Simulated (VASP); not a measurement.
# Mg2CdO3 (P-6m2) in VASP: single point with PBE

Aim: the single point of Mg2CdO3 with PBE.

All numbers are computed with VASP 6.6.1; they aren't measurements. Logs are shortened: lines on timing, memory, paths and dates and some standing lists are left out, and cuts for length are marked.

## 1. The cell of the first run

It takes space group P-6m2 (No. 187, hexagonal). Conventional cell: a = 3.714 Å, b = 3.714 Å, c = 7.225 Å, α = 90.00°, β = 90.00°, γ = 120.00°. Mg (site symmetry 3m) has 1 Mg at 2.37 Å and 6 O at 2.45 Å within 3.1 Å. Cd (site symmetry -6m2) has 3 O at 2.14 Å within 2.8 Å. O (site symmetry -6m2) has 3 O at 2.14 Å and 6 Mg at 2.45 Å within 2.8 Å. O (site symmetry -6m2) has 3 Cd at 2.14 Å within 2.8 Å. O (site symmetry -6m2) has 3 O at 2.14 Å and 6 Mg at 2.45 Å within 2.8 Å.

The cell was generated, and may not be a known phase.

## 2. Single point, PBE

File INCAR:

```
SYSTEM = Mg2CdO3
PREC = Accurate
ENCUT = 600
EDIFF = 1E-6
ISMEAR = 0
SIGMA = 0.15
LREAL = .False.
LASPH = .True.
NELM = 120
ALGO = Normal
ISIF = 2
LWAVE = .False.
LCHARG = .False.
GGA = PE
NBANDS = 26
GGA_COMPAT = .False.
```

File KPOINTS:

```
regular mesh
0
Gamma
  4 4 2
  0 0 0
```

File POSCAR:

```
Mg2CdO3
1.0
    3.7135413270     -0.0000000028      0.0000000000
   -1.8567706611      3.2160211286      0.0000000000
    0.0000000000      0.0000000000      7.2253514149
Mg Cd O
2 1 3
Direct
    0.3333333333      0.6666666667      0.3356808288
    0.3333333333      0.6666666667      0.6643191712
    0.6666666667      0.3333333333      0.0000000000
    0.6666666667      0.3333333333      0.5000000000
    0.0000000000      0.0000000000      0.0000000000
    0.0000000000      0.0000000000      0.5000000000
```

Potentials or basis: VASP PAW PBE potentials, release 64 (Mg, Cd, O).

Launch:

```bash
> cat potpaw_PBE.64/Mg/POTCAR potpaw_PBE.64/Cd/POTCAR potpaw_PBE.64/O/POTCAR > POTCAR
> mpirun -np 1 vasp_std > vasp.out
```

OUTCAR:

```text
SYSTEM = Mg2CdO3
   PREC = Accurate
   ENCUT = 600
   EDIFF = 1E-6
   ISMEAR = 0
   LREAL = .False.
   LASPH = .True.
   NELM = 120
   ISIF = 2
   GGA = PE

 ion  position               nearest neighbor table
   1  0.333  0.667  0.336-   2 2.37   4 2.45   6 2.45   4 2.45   6 2.45   6 2.45   4 2.45   3 3.24
                             3 3.24   3 3.24
   2  0.333  0.667  0.664-   1 2.37   4 2.45   6 2.45   4 2.45   6 2.45   6 2.45   4 2.45   3 3.24
                             3 3.24   3 3.24
   3  0.667  0.333  0.000-   5 2.14   5 2.14   5 2.14   2 3.24   1 3.24   2 3.24   1 3.24   1 3.24
                             2 3.24
   4  0.667  0.333  0.500-   1 2.45   2 2.45   1 2.45   2 2.45   1 2.45   2 2.45
   5  0.000  0.000  0.000-   3 2.14   3 2.14   3 2.14
   6  0.000  0.000  0.500-   1 2.45   2 2.45   1 2.45   2 2.45   1 2.45   2 2.45

  LATTYP: Found a hexagonal cell.
 ALAT       =     3.7135413270
 C/A-ratio  =     1.9456768563

  Lattice vectors:

 A1 = (   3.7135413270,  -0.0000000028,   0.0000000000)
 A2 = (  -1.8567706611,   3.2160211286,   0.0000000000)
 A3 = (   0.0000000000,   0.0000000000,   7.2253514149)

Analysis of symmetry for initial positions (statically):
=====================================================================
 Subroutine PRICEL returns:
 Original cell was already a primitive cell.

 Routine SETGRP: Setting up the symmetry group for a
 hexagonal supercell.

 Subroutine GETGRP returns: Found 12 space group operations
 (whereof 12 operations were pure point group operations)
 out of a pool of 24 trial point group operations.

The static configuration has the point symmetry D_3h.

Analysis of symmetry for dynamics (positions and initial velocities):
=====================================================================
 Subroutine PRICEL returns:
 Original cell was already a primitive cell.

 Routine SETGRP: Setting up the symmetry group for a
 hexagonal supercell.

 Subroutine GETGRP returns: Found 12 space group operations
 (whereof 12 operations were pure point group operations)
 out of a pool of 24 trial point group operations.

The dynamic configuration has the point symmetry D_3h.

 Subroutine INISYM returns: Found 12 space group operations
 (whereof 12 operations are pure point group operations),
 and found     1 'primitive' translations

----------------------------------------------------------------------------------------

                                     Primitive cell

  volume of cell :      86.2911

  direct lattice vectors                    reciprocal lattice vectors
     3.713541327 -0.000000003  0.000000000     0.269284737  0.155471615  0.000000000
    -1.856770661  3.216021129  0.000000000     0.000000000  0.310943231  0.000000000
     0.000000000  0.000000000  7.225351415     0.000000000  0.000000000  0.138401573

  length of vectors
     3.713541327  3.713541327  7.225351415     0.310943231  0.310943231  0.138401573

  position of ions in fractional coordinates (direct lattice)
     0.333333333  0.666666667  0.335680829
     0.333333333  0.666666667  0.664319171
     0.666666667  0.333333333  0.000000000
     0.666666667  0.333333333  0.500000000
     0.000000000  0.000000000  0.000000000
     0.000000000  0.000000000  0.500000000

  ion indices of the primitive-cell ions
   primitive index   ion index
                 1           1
                 2           2
                 3           3
                 4           4
                 5           5
                 6           6

----------------------------------------------------------------------------------------

 KPOINTS: regular mesh

Automatic generation of k-mesh.
 Grid dimensions read from file:
 generate k-points for:    4    4    2

 Generating k-lattice:

  Cartesian coordinates                     Fractional coordinates (reciprocal lattice)
     0.067321184  0.038867904  0.000000000     0.250000000 -0.000000000  0.000000000
     0.000000000  0.077735808  0.000000000    -0.000000000  0.250000000  0.000000000
     0.000000000  0.000000000  0.069200786     0.000000000  0.000000000  0.500000000

  Length of vectors
     0.077735808  0.077735808  0.069200786

  Shift w.r.t. Gamma in fractional coordinates (k-lattice)
     0.000000000  0.000000000  0.000000000

 Subroutine IBZKPT returns following result:
 ===========================================

 Found      8 irreducible k-points:

 Following reciprocal coordinates:
            Coordinates               Weight
  0.000000  0.000000  0.000000      1.000000
  0.250000  0.000000  0.000000      6.000000
  0.500000  0.000000  0.000000      3.000000
  0.250000  0.250000  0.000000      6.000000
  0.000000  0.000000  0.500000      1.000000
  0.250000  0.000000  0.500000      6.000000
  0.500000  0.000000  0.500000      3.000000
  0.250000  0.250000  0.500000      6.000000
   k-points           NKPTS =      8   k-points in BZ     NKDIM =      8   number of bands    NBANDS=     26
   number of dos      NEDOS =    301   number of ions     NIONS =      6
   total plane-waves  NPLWV =  54000
   dimension x,y,z NGX =    30 NGY =   30 NGZ =   60
   dimension x,y,z NGXF=    60 NGYF=   60 NGZF=  120
   ions per type =               2   1   3
   NGX,Y,Z   is equivalent  to a cutoff of  13.43, 13.43, 13.81 a.u.
   NGXF,Y,Z  is equivalent  to a cutoff of  26.86, 26.86, 27.61 a.u.
 SYSTEM =  Mg2CdO3
   PREC   = accura    normal or accurate (medium, high low for compatibility)
   ISTART =      0    job   : 0-new  1-cont  2-samecut
   ICHARG =      2    charge: 1-file 2-atom 10-const
   ISPIN  =      1    spin polarized calculation?
   LNONCOLLINEAR =      F non collinear calculations
   LSORBIT =      F    spin-orbit coupling
   LASPH  =      T    aspherical Exc in radial PAW
   ENCUT  =  600.0 eV  44.10 Ry    6.64 a.u.   7.42  7.42 14.43*2*pi/ulx,y,z
   NELM   =    120;   NELMIN=  2; NELMDL= -5     # of ELM steps
   EDIFF  = 0.1E-05   stopping-criterion for ELM
   LREAL  =      F    real-space projection
   EDIFFG = 0.1E-04   stopping-criterion for IOM
   NSW    =      0    number of steps for IOM
   IBRION =     -1    ionic relax: 0-MD 1-quasi-New 2-CG
   NFREE  =      0    steps in history (QN), initial steepest desc. (CG)
   ISIF   =      2    stress and relaxation
   ISYM   =      2    0-nonsym 1-usesym 2-fastsym
   POTIM  = 0.5000    time-step for ionic-motion
   TEBEG  =    0.0;   TEEND  =   0.0 temperature during run
   PSTRESS=    0.0 pullay stress
   NELECT =      34.0000    total number of electrons
   NUPDOWN=      -1.0000    fix difference up-down
   EMIN   =  10.00;   EMAX   =-10.00  energy-range for DOS
   EFERMI =   0.00;   METHOD = LEGACY
   ISMEAR =     0;   SIGMA  =   0.15  broadening in eV -4-tet -1-fermi 0-gaus
   EFERMI_NEDOS =   21; number of points for ismear=-14 and -15
   IALGO  =     38    algorithm
   IMIX   =      4    mixing-type and parameters
     AMIX     =   0.40;   BMIX     =  1.00
     AMIX_MAG =   1.60;   BMIX_MAG =  1.00
  volume/ion in A,a.u.               =      14.38        97.05
  Fermi-wavevector in a.u.,A,eV,Ry     =   1.200178  2.268008 19.598211  1.440428
  Thomas-Fermi vector in A             =   2.336021
   LORBIT       =      0    0 simple, 1 ext, 2 COOP (PROOUT), +10 PAW based schemes
   GGA     = PE    functional components
   LHFCALC =     F    Hartree Fock is set to
   AEXX    =    0.0000 exact exchange contribution
   IVDW    =     0    specifies the selected vdW correction
   LEPSILON=     F    determine dielectric tensor
   LRPA    =     F    only Hartree local field effects (RPA)
 non-spin polarized calculation
 Gauss-broadening in eV      SIGMA  =   0.15
  energy-cutoff  :      600.00
  volume of cell :       86.29
 maximum number of plane-waves:      2927
 NGX is ok and might be reduce to    30

 number of electron      33.9999997 magnetization

 Free energy of the ion-electron system (eV)
  ---------------------------------------------------
  ext. energy  EPLUGINS =         0.00000000
  ---------------------------------------------------
  free energy    TOTEN  =       -22.05570773 eV

  energy without entropy =      -22.03067470  energy(sigma->0) =      -22.04319122

 E-fermi :   3.5836     XC(G=0):  -9.8895

 val. band max:        3.0282361217   @ k =   0.0000   0.0000   0.5000
 cond. band min:       3.6403380422   @ k =   0.2500   0.0000   0.5000
 fundamental gap:      0.6121019205
 Fermi energy:         3.5836039393

 k-point     1 :       0.0000    0.0000    0.0000
  band No.  band energies     occupation
      1     -15.9329      2.00000
      2     -15.5468      2.00000
      3     -12.0814      2.00000
      4      -6.2881      2.00000
      5      -6.2881      2.00000
      6      -5.5221      2.00000
[... 18 lines left out ...]
     25      12.8638      0.00000
     26      13.0787      0.00000

 k-point     2 :       0.2500    0.0000    0.0000
  band No.  band energies     occupation
      1     -15.5366      2.00000
      2     -15.4150      2.00000
      3     -12.7032      2.00000
      4      -6.1824      2.00000
      5      -5.9723      2.00000
      6      -5.7337      2.00000
[... 18 lines left out ...]
     25      11.0420      0.00000
     26      12.5027      0.00000

 k-point     3 :       0.5000    0.0000    0.0000
  band No.  band energies     occupation
      1     -15.3282      2.00000
      2     -14.7915      2.00000
      3     -13.6130      2.00000
      4      -5.8990      2.00000
      5      -5.8763      2.00000
      6      -5.5896      2.00000
[... 108 lines left out ...]
 k-point     7 :       0.5000    0.0000    0.5000
  band No.  band energies     occupation
      1     -15.3260      2.00000
      2     -14.7936      2.00000
      3     -13.6135      2.00000
      4      -5.8960      2.00000
      5      -5.8823      2.00000
      6      -5.5896      2.00000
[... 18 lines left out ...]
     25      10.8030      0.00000
     26      11.2214      0.00000

 k-point     8 :       0.2500    0.2500    0.5000
  band No.  band energies     occupation
      1     -15.3271      2.00000
      2     -14.8132      2.00000
      3     -13.5814      2.00000
      4      -5.9749      2.00000
      5      -5.8389      2.00000
      6      -5.6324      2.00000
[... 18 lines left out ...]
     25      10.0940      0.00000
     26      12.0334      0.00000

------------------------ aborting loop because EDIFF is reached ----------------------------------------

  FORCE on cell =-STRESS in cart. coord.  units (eV):
  Direction    XX          YY          ZZ          XY          YZ          ZX
  --------------------------------------------------------------------------------------
  -------------------------------------------------------------------------------------
  Total        0.1767342      0.1767342     -0.1872482     -0.0000000     -0.0000000     -0.0000000
  in kB        3.2814447      3.2814447     -3.4766599     -0.0000000     -0.0000000     -0.0000000
  external PRESSURE =       1.0287432 kB  Pullay stress =       0.0000000 kB

 VOLUME and BASIS-vectors are now :
 -----------------------------------------------------------------------------
  energy-cutoff  :      600.00
  volume of cell :       86.29
      direct lattice vectors                 reciprocal lattice vectors
     3.713541327 -0.000000003  0.000000000     0.269284737  0.155471615  0.000000000
    -1.856770661  3.216021129  0.000000000     0.000000000  0.310943231  0.000000000
     0.000000000  0.000000000  7.225351415     0.000000000  0.000000000  0.138401573

 POSITION                                       TOTAL-FORCE (eV/Angst)
 -----------------------------------------------------------------------------------
      0.00000      2.14401      2.42541         0.000000     -0.000000      0.016886
      0.00000      2.14401      4.79994         0.000000     -0.000000     -0.016886
      1.85677      1.07201      0.00000         0.000000      0.000000      0.000000
      1.85677      1.07201      3.61268        -0.000000     -0.000000      0.000000
      0.00000      0.00000      0.00000        -0.000000      0.000000      0.000000
      0.00000      0.00000      3.61268         0.000000     -0.000000      0.000000
 -----------------------------------------------------------------------------------
    total drift:                               -0.000001      0.000001      0.000000

  FREE ENERGIE OF THE ION-ELECTRON SYSTEM (eV)
  ---------------------------------------------------
  free  energy   TOTEN  =       -22.0557077350 eV

  energy  without entropy=      -22.0306747014  energy(sigma->0) =      -22.04319122
```

Run time: 20 s. Hardware: 1 thread of Intel Xeon 8481C, shared host; peak memory 0.23 GiB.

Results:

```
Free energy            : -22.0557 eV
Pressure               : 0.1 GPa
Largest force          : 0.017 eV/Å
Band gap on the k mesh : zero (bands 17 and 18 overlap by 1.87 eV)
```

Forces in eV/Å, atoms in the order of the input:
```
Mg   0.000  0.000  0.017
Mg   0.000  0.000 -0.017
Cd   0.000  0.000  0.000
O    0.000  0.000  0.000
O    0.000  0.000  0.000
O    0.000  0.000  0.000
```

Caveat: the k points lie up to 0.49 Å⁻¹ apart, too coarse for converged energies and pressures of a metal.

The gap in the log of VASP goes by the Fermi energy; the results here count the filled bands.